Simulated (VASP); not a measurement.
# Sn3O2 (P-3m1) in VASP: a series of runs

Runs on Sn3O2. Level: r2SCAN. Tasks: single point.

All numbers are computed with VASP 6.6.1; they aren't measurements. Logs are shortened: lines on timing, memory, paths and dates and some standing lists are left out, and cuts for length are marked.

## Step 1: The cell of the first run

Symmetry: P-3m1, No. 164, trigonal system. The conventional cell has a = 4.060 Å, b = 4.060 Å, c = 6.317 Å, α = 90.00°, β = 90.00°, γ = 120.00°. Sn (site symmetry -3m) has 6 O at 2.81 Å and 6 Sn at 3.24 Å within 3.7 Å. Sn (site symmetry 3m) has 4 O at 2.45 to 2.53 Å and 6 Sn at 2.98 to 3.24 Å within 3.3 Å. O (site symmetry 3m) has 7 Sn at 2.45 to 2.81 Å within 3.2 Å.

## Step 2: Single point, r2SCAN

The input, POSCAR:

```
Sn3O2
1.0
    4.0604892877      0.0000000000      0.0000000000
   -2.0302446438      3.5164868749      0.0000000000
    0.0000000000      0.0000000000      6.3174617598
Sn O
3 2
Direct
    0.0000000000      0.0000000000      0.0000000000
    0.3333333333      0.6666666667      0.6450000000
    0.6666666667      0.3333333333      0.3550000000
    0.3333333333      0.6666666667      0.2450000000
    0.6666666667      0.3333333333      0.7550000000
```

The input, INCAR.step1:

```
SYSTEM = Sn3O2
PREC     = Accurate       ! precision mode
ENCUT    = 520            ! plane-wave cutoff, eV
ISMEAR   = 0              ! smearing method
SIGMA    = 0.1            ! smearing width, eV
LREAL    = .False.        ! projectors in reciprocal space
LASPH    = .True.         ! aspherical terms in the spheres
NELM     = 100            ! most SCF steps
NBANDS   = 35             ! bands
GGA      = PE             ! functional
ALGO     = Normal         ! electronic algorithm
EDIFF    = 1E-4           ! SCF threshold, eV
LWAVE    = .True.         ! write WAVECAR
LCHARG   = .False.        ! write CHGCAR
```

The input, INCAR.step2:

```
SYSTEM = Sn3O2
PREC     = Accurate       ! precision mode
ENCUT    = 520            ! plane-wave cutoff, eV
EDIFF    = 1E-6           ! SCF threshold, eV
ISMEAR   = 0              ! smearing method
SIGMA    = 0.1            ! smearing width, eV
LREAL    = .False.        ! projectors in reciprocal space
LASPH    = .True.         ! aspherical terms in the spheres
NELM     = 100            ! most SCF steps
ALGO     = Normal         ! electronic algorithm
ISIF     = 2              ! what is computed and relaxed
LWAVE    = .False.        ! write WAVECAR
LCHARG   = .False.        ! write CHGCAR
METAGGA  = R2SCAN         ! meta-GGA
LMIXTAU  = .True.       
NBANDS   = 35             ! bands
ISTART   = 1
```

The input, KPOINTS:

```
Automatic mesh
0
Gamma
  6 6 4
  0 0 0
```

Potentials or basis: VASP PAW PBE potentials, release 64 (Sn_d, O).

Launch:

```
$ cat potpaw_PBE.64/Sn_d/POTCAR potpaw_PBE.64/O/POTCAR > POTCAR
$ cp INCAR.step1 INCAR
$ mpirun -np 1 vasp_std > vasp.out
$ cp INCAR.step2 INCAR
$ mpirun -np 1 vasp_std > vasp.out
```

OUTCAR:

```text
SYSTEM = Sn3O2
   PREC = Accurate
   ENCUT = 520
   EDIFF = 1E-6
   ISMEAR = 0
   LREAL = .False.
   LASPH = .True.
   NELM = 100
   ISIF = 2
   METAGGA = R2SCAN
   ISTART = 1

 ion  position               nearest neighbor table
   1  0.000  0.000  0.000-   4 2.81   5 2.81   4 2.81   5 2.81   5 2.81   4 2.81   2 3.24   3 3.24
                             2 3.24   3 3.24   2 3.24   3 3.24
   2  0.333  0.667  0.645-   5 2.45   5 2.45   5 2.45   4 2.53   3 2.98   3 2.98   3 2.98   1 3.24
                             1 3.24   1 3.24
   3  0.667  0.333  0.355-   4 2.45   4 2.45   4 2.45   5 2.53   2 2.98   2 2.98   2 2.98   1 3.24
                             1 3.24   1 3.24
   4  0.333  0.667  0.245-   3 2.45   3 2.45   3 2.45   2 2.53   1 2.81   1 2.81   1 2.81
   5  0.667  0.333  0.755-   2 2.45   2 2.45   2 2.45   3 2.53   1 2.81   1 2.81   1 2.81

  LATTYP: Found a hexagonal cell.
 ALAT       =     4.0604892877
 C/A-ratio  =     1.5558375635

  Lattice vectors:

 A1 = (   4.0604892877,   0.0000000000,   0.0000000000)
 A2 = (  -2.0302446438,   3.5164868749,   0.0000000000)
 A3 = (   0.0000000000,   0.0000000000,   6.3174617598)

Analysis of symmetry for initial positions (statically):
=====================================================================
 Subroutine PRICEL returns:
 Original cell was already a primitive cell.

 Routine SETGRP: Setting up the symmetry group for a
 hexagonal supercell.

 Subroutine GETGRP returns: Found 12 space group operations
 (whereof 12 operations were pure point group operations)
 out of a pool of 24 trial point group operations.

The static configuration has the point symmetry D_3d.

Analysis of symmetry for dynamics (positions and initial velocities):
=====================================================================
 Subroutine PRICEL returns:
 Original cell was already a primitive cell.

 Routine SETGRP: Setting up the symmetry group for a
 hexagonal supercell.

 Subroutine GETGRP returns: Found 12 space group operations
 (whereof 12 operations were pure point group operations)
 out of a pool of 24 trial point group operations.

The dynamic configuration has the point symmetry D_3d.

 Subroutine INISYM returns: Found 12 space group operations
 (whereof 12 operations are pure point group operations),
 and found     1 'primitive' translations

----------------------------------------------------------------------------------------

                                     Primitive cell

  volume of cell :      90.2049

  direct lattice vectors                    reciprocal lattice vectors
     4.060489288  0.000000000  0.000000000     0.246275739  0.142187364  0.000000000
    -2.030244644  3.516486875  0.000000000     0.000000000  0.284374728  0.000000000
     0.000000000  0.000000000  6.317461760     0.000000000  0.000000000  0.158291421

  length of vectors
     4.060489288  4.060489288  6.317461760     0.284374728  0.284374728  0.158291421

  position of ions in fractional coordinates (direct lattice)
     0.000000000  0.000000000  0.000000000
     0.333333333  0.666666667  0.645000000
     0.666666667  0.333333333  0.355000000
     0.333333333  0.666666667  0.245000000
     0.666666667  0.333333333  0.755000000

  ion indices of the primitive-cell ions
   primitive index   ion index
                 1           1
                 2           2
                 3           3
                 4           4
                 5           5

----------------------------------------------------------------------------------------

 KPOINTS: Automatic mesh

Automatic generation of k-mesh.
 Grid dimensions read from file:
 generate k-points for:    6    6    4

 Generating k-lattice:

  Cartesian coordinates                     Fractional coordinates (reciprocal lattice)
     0.041045956  0.023697894  0.000000000     0.166666667  0.000000000  0.000000000
     0.000000000  0.047395788  0.000000000     0.000000000  0.166666667  0.000000000
     0.000000000  0.000000000  0.039572855     0.000000000  0.000000000  0.250000000

  Length of vectors
[... 54 lines left out ...]
     34      13.8071      0.00000
     35      14.3580      0.00000

 k-point     2 :       0.1667   -0.0000    0.0000
  band No.  band energies     occupation
      1     -14.4920      2.00000
      2     -14.4852      2.00000
      3     -14.4428      2.00000
      4     -14.4262      2.00000
      5     -14.4171      2.00000
      6     -14.2924      2.00000
[... 27 lines left out ...]
     34      13.5937      0.00000
     35      14.2462      0.00000

 k-point     3 :       0.3333    0.0000    0.0000
  band No.  band energies     occupation
      1     -14.4800      2.00000
      2     -14.4719      2.00000
      3     -14.4660      2.00000
      4     -14.4211      2.00000
      5     -14.4075      2.00000
      6     -14.2863      2.00000
[... 27 lines left out ...]
     34      14.1431      0.00000
     35      15.3066      0.00000

 k-point     4 :       0.5000    0.0000    0.0000
  band No.  band energies     occupation
      1     -14.4978      2.00000
      2     -14.4682      2.00000
      3     -14.4603      2.00000
      4     -14.4168      2.00000
      5     -14.4021      2.00000
      6     -14.2998      2.00000
[... 27 lines left out ...]
     34      14.7730      0.00000
     35      15.8747      0.00000

 k-point     5 :       0.1667    0.1667    0.0000
  band No.  band energies     occupation
      1     -14.4800      2.00000
      2     -14.4682      2.00000
      3     -14.4605      2.00000
      4     -14.4288      2.00000
      5     -14.4119      2.00000
      6     -14.2808      2.00000
[... 638 lines left out ...]
 k-point    22 :       0.1667    0.1667    0.5000
  band No.  band energies     occupation
      1     -14.4801      2.00000
      2     -14.4761      2.00000
      3     -14.4486      2.00000
      4     -14.4247      2.00000
      5     -14.4139      2.00000
      6     -14.2996      2.00000
[... 27 lines left out ...]
     34      14.5921      0.00000
     35      14.8770      0.00000

 k-point    23 :       0.3333    0.1667    0.5000
  band No.  band energies     occupation
      1     -14.4821      2.00000
      2     -14.4741      2.00000
      3     -14.4546      2.00000
      4     -14.4192      2.00000
      5     -14.4132      2.00000
      6     -14.2962      2.00000
[... 27 lines left out ...]
     34      14.7666      0.00000
     35      14.8553      0.00000

 k-point    24 :       0.3333    0.3333    0.5000
  band No.  band energies     occupation
      1     -14.4727      2.00000
      2     -14.4727      2.00000
      3     -14.4360      2.00000
      4     -14.4359      2.00000
      5     -14.4171      2.00000
      6     -14.3028      2.00000
[... 27 lines left out ...]
     34      13.2819      0.00000
     35      13.6912      0.00000

------------------------ aborting loop because EDIFF is reached ----------------------------------------

  FORCE on cell =-STRESS in cart. coord.  units (eV):
  Direction    XX          YY          ZZ          XY          YZ          ZX
  --------------------------------------------------------------------------------------
  -------------------------------------------------------------------------------------
  Total        3.4774060      3.4774060      6.8107494      0.0000000      0.0000000      0.0000000
  in kB       61.7640826     61.7640826    120.9693911      0.0000000      0.0000000      0.0000000
  external PRESSURE =      81.4991854 kB  Pullay stress =       0.0000000 kB

 VOLUME and BASIS-vectors are now :
 -----------------------------------------------------------------------------
  energy-cutoff  :      520.00
  volume of cell :       90.20
      direct lattice vectors                 reciprocal lattice vectors
     4.060489288  0.000000000  0.000000000     0.246275739  0.142187364  0.000000000
    -2.030244644  3.516486875  0.000000000     0.000000000  0.284374728  0.000000000
     0.000000000  0.000000000  6.317461760     0.000000000  0.000000000  0.158291421

 POSITION                                       TOTAL-FORCE (eV/Angst)
 -----------------------------------------------------------------------------------
      0.00000      0.00000      0.00000        -0.000000     -0.000000      0.000000
     -0.00000      2.34432      4.07476        -0.000000      0.000000      0.834795
      2.03024      1.17216      2.24270         0.000000     -0.000000     -0.834795
     -0.00000      2.34432      1.54778        -0.000000      0.000000     -1.028148
      2.03024      1.17216      4.76968        -0.000000     -0.000000      1.028148
 -----------------------------------------------------------------------------------
    total drift:                                0.000000      0.000000     -0.000000

  FREE ENERGIE OF THE ION-ELECTRON SYSTEM (eV)
  ---------------------------------------------------
  free  energy   TOTEN  =       -86.2771042039 eV

  energy  without entropy=      -86.2592723355  energy(sigma->0) =      -86.26818827
```

Run time: 2.8 min. Hardware: 1 thread of Intel Xeon 6975P-C (Granite Rapids), shared host; peak memory 0.23 GiB.

What came out:

- Free energy: -86.2771 eV
- Pressure: 8.1 GPa
- Largest force: 1.028 eV/Å
- Band gap on the k mesh: zero (bands 27 and 28 overlap by 1.75 eV)

Forces on the atoms (eV/Å):
```
Sn   0.000  0.000  0.000
Sn   0.000  0.000  0.835
Sn   0.000  0.000 -0.835
O    0.000  0.000 -1.028
O    0.000  0.000  1.028
```

Stress tensor (GPa, compression positive):
```
 6.18  0.00  0.00
 0.00  6.18  0.00
 0.00  0.00 12.10
```

Levels at points of the mesh, in eV from the Fermi level:
| k point | band 25 | band 26 | band 27 | band 28 | band 29 | band 30 |
| --- | --- | --- | --- | --- | --- | --- |
| (0.00, 0.00, 0.00) | -4.19 | -1.34 | 1.17 | 1.17 | 2.15 | 2.15 |
| (0.50, 0.00, 0.00) | -3.54 | -1.35 | -1.06 | 0.50 | 0.73 | 1.81 |
| (0.00, 0.00, 0.50) | -4.32 | -1.96 | -0.28 | 0.61 | 0.61 | 2.82 |
| (0.50, 0.00, 0.50) | -3.26 | -1.74 | -1.35 | 0.57 | 0.94 | 1.90 |

Caveat: the stress differs along the axes, from 6 to 12 GPa; the PAW data sets were made with another functional, which shifts forces and pressure a little; spin-orbit coupling is left out, which moves the levels of the heavy elements.

## Step 3: Single point, r2SCAN

This run uses another cell than the first one, of 21.94 Å³/atom.

The input, POSCAR:

```
Sn3O2
1.0
    3.2854348573      0.0000000000      0.0000000000
   -1.6427174286      2.8452700489      0.0000000000
    0.0000000000      0.0000000000     11.7346021130
Sn O
3 2
Direct
    0.0000000000      0.0000000000      0.0000000000
    0.3333333333      0.6666666667      0.6592346041
    0.6666666667      0.3333333333      0.3407653959
    0.3333333333      0.6666666667      0.2505842386
    0.6666666667      0.3333333333      0.7494157614
```

The input, INCAR.step1:

```
ALGO     = Normal         # electronic algorithm
EDIFF    = 1E-4           # SCF threshold, eV
ENCUT    = 520            # plane-wave cutoff, eV
GGA      = PE             # functional
ISMEAR   = 0              # smearing method
LASPH    = T              # aspherical terms in the spheres
LCHARG   = F              # write CHGCAR
LREAL    = F              # projectors in reciprocal space
LWAVE    = T              # write WAVECAR
NBANDS   = 35             # bands
NELM     = 80             # most SCF steps
PREC     = Accurate       # precision mode
SIGMA    = 0.1            # smearing width, eV
```

The input, INCAR.step2:

```
ALGO     = Normal         # electronic algorithm
EDIFF    = 1E-7           # SCF threshold, eV
ENCUT    = 520            # plane-wave cutoff, eV
ISIF     = 2              # what is computed and relaxed
ISMEAR   = 0              # smearing method
ISTART   = 1            
LASPH    = T              # aspherical terms in the spheres
LCHARG   = F              # write CHGCAR
LMIXTAU  = T            
LREAL    = F              # projectors in reciprocal space
LWAVE    = F              # write WAVECAR
METAGGA  = R2SCAN         # meta-GGA
NBANDS   = 35             # bands
NELM     = 80             # most SCF steps
PREC     = Accurate       # precision mode
SIGMA    = 0.1            # smearing width, eV
```

The input, KPOINTS:

```
k-points
0
Gamma
  6 6 4
```

Potentials or basis: VASP PAW PBE potentials, release 64 (Sn_d, O).

Launch:

```
$ cat potpaw_PBE.64/Sn_d/POTCAR potpaw_PBE.64/O/POTCAR > POTCAR
$ cp INCAR.step1 INCAR
$ mpirun -np 1 vasp_std > vasp.out
$ cp INCAR.step2 INCAR
$ mpirun -np 1 vasp_std > vasp.out
```

Wall time 3.3 min (1 thread of Intel Xeon 6975P-C (Granite Rapids), shared host); peak memory 0.26 GiB.

Results (log left out):

* Free energy: -89.4322 eV
* Pressure: 0.4 GPa
* Largest force: 0.128 eV/Å
* Band gap on the k mesh: zero (bands 27 and 28 overlap by 1.74 eV)

Forces in eV/Å, atoms in the order of the input:
```
Sn   0.000  0.000  0.000
Sn   0.000  0.000 -0.128
Sn   0.000  0.000  0.128
O    0.000  0.000 -0.123
O    0.000  0.000  0.123
```

Stress tensor (GPa, compression positive):
```
0.46 0.00 0.00
0.00 0.46 0.00
0.00 0.00 0.33
```

Levels at points of the mesh, in eV from the Fermi level:
```tsv
k point	band 24	band 25	band 26	band 27	band 28	band 29	band 30	band 31
(0.00, 0.00, 0.00)	-4.59	-3.94	-3.78	-0.63	-0.33	2.15	7.13	7.45
(0.50, 0.00, 0.00)	-5.39	-3.51	-2.82	-2.35	-0.34	0.28	1.66	3.84
(0.00, 0.00, 0.50)	-4.59	-4.41	-3.11	-1.44	0.59	1.71	7.39	7.39
(0.50, 0.00, 0.50)	-5.39	-3.49	-2.71	-2.44	-0.29	0.14	1.79	3.67
```

Caveat: the k points lie up to 0.37 Å⁻¹ apart, too coarse for converged energies and pressures of a metal; the PAW data sets were made with another functional, which shifts forces and pressure a little; spin-orbit coupling is left out, which moves the levels of the heavy elements.

## Step 4: Single point, r2SCAN

This run uses another cell than the first one, of 23.49 Å³/atom.

The input, POSCAR:

```
Sn3O2
1.0
    3.2622248207      0.0000000000      0.0000000000
   -1.6311124103      2.8251695676      0.0000000000
    0.0000000000      0.0000000000     12.7445236788
Sn O
3 2
Direct
    0.0000000000      0.0000000000      0.0000000000
    0.3333333333      0.6666666667      0.6461605499
    0.6666666667      0.3333333333      0.3538394501
    0.3333333333      0.6666666667      0.2724804634
    0.6666666667      0.3333333333      0.7275195366
```

The input, INCAR.step1:

```
SYSTEM = Sn3O2
PREC = Accurate
ENCUT = 520
ISMEAR = 0
SIGMA = 0.1
LREAL = .False.
LASPH = .True.
NELM = 80
NBANDS = 35
GGA = PE
ALGO = Normal
EDIFF = 1E-4
LWAVE = .True.
LCHARG = .False.
```

The input, INCAR.step2:

```
SYSTEM = Sn3O2
PREC = Accurate
ENCUT = 520
EDIFF = 1E-6
ISMEAR = 0
SIGMA = 0.1
LREAL = .False.
LASPH = .True.
NELM = 80
ALGO = Normal
ISIF = 2
LWAVE = .False.
LCHARG = .False.
METAGGA = R2SCAN
LMIXTAU = .True.
NBANDS = 35
ISTART = 1
```

The input, KPOINTS:

```
Automatic mesh
0
Gamma
  12 12 4
  0 0 0
```

Launch:

```
$ cat potpaw_PBE.64/Sn_d/POTCAR potpaw_PBE.64/O/POTCAR > POTCAR
$ cp INCAR.step1 INCAR
$ mpirun -np 1 vasp_std > vasp.out
$ cp INCAR.step2 INCAR
$ mpirun -np 1 vasp_std > vasp.out
```

Run time: 7 min. Hardware: 1 thread of Intel Xeon 6975P-C (Granite Rapids), shared host; peak memory 0.39 GiB.

Results (log left out):

```yaml
Free_energy: -89.3268 eV
Pressure: 0.3 GPa
Largest_force: 0.109 eV/Å
Band_gap_on_the_k_mesh: zero (bands 27 and 28 overlap by 1.61 eV)
```

Forces in eV/Å, atoms in the order of the input:
```
Sn   0.000  0.000  0.000
Sn   0.000  0.000 -0.109
Sn   0.000  0.000  0.109
O    0.000  0.000 -0.109
O    0.000  0.000  0.109
```

Stress tensor (GPa, compression positive):
```
0.39 0.00 0.00
0.00 0.39 0.00
0.00 0.00 0.23
```

Levels at points of the mesh, in eV from the Fermi level:
| k point | band 24 | band 25 | band 26 | band 27 | band 28 | band 29 | band 30 | band 31 |
| --- | --- | --- | --- | --- | --- | --- | --- | --- |
| (0.00, 0.00, 0.00) | -4.47 | -3.71 | -3.44 | -1.25 | -0.12 | 2.17 | 6.02 | 7.79 |
| (0.50, 0.00, 0.00) | -5.30 | -3.46 | -2.58 | -2.18 | -0.09 | 0.44 | 1.76 | 4.12 |
| (0.00, 0.00, 0.50) | -4.47 | -3.97 | -3.03 | -1.60 | 0.19 | 1.97 | 6.42 | 7.78 |
| (0.50, 0.00, 0.50) | -5.30 | -3.46 | -2.55 | -2.20 | -0.08 | 0.40 | 1.81 | 4.05 |

Caveat: the PAW data sets were made with another functional, which shifts forces and pressure a little; spin-orbit coupling is left out, which moves the levels of the heavy elements.

## Step 5: Summary

| cell | k mesh | gap on the mesh (eV) | pressure (GPa) | largest force (eV/Å) |
| --- | --- | --- | --- | --- |
| a = 4.060, b = 4.060, c = 6.317 Å, angles 90.0, 90.0, 120.0°, 5 atoms, atomic positions A | 6 × 6 × 4 | none | 8.1 | 1.03 |
| a = 3.285, b = 3.285, c = 11.735 Å, angles 90.0, 90.0, 120.0°, 5 atoms, atomic positions B | 6 × 6 × 4 | none | 0.4 | 0.13 |
| a = 3.262, b = 3.262, c = 12.745 Å, angles 90.0, 90.0, 120.0°, 5 atoms, atomic positions C | 12 × 12 × 4 | none | 0.3 | 0.11 |

Alike in all rows: task single point; level r2SCAN; potentials or basis VASP PAW PBE potentials, release 64 (Sn_d, O); no spin polarisation; cutoff (eV) 520; smearing gaussian 0.1 eV.

Caveats: some runs use coarse meshes; the PAW data sets were made with another functional, which shifts forces and pressure a little; spin-orbit coupling is left out, which moves the levels of the heavy elements; the stress differs along the axes, from 6 to 12 GPa (at least some runs).

Total energies depend on the potentials used, so only differences within one code and one set of settings carry meaning.
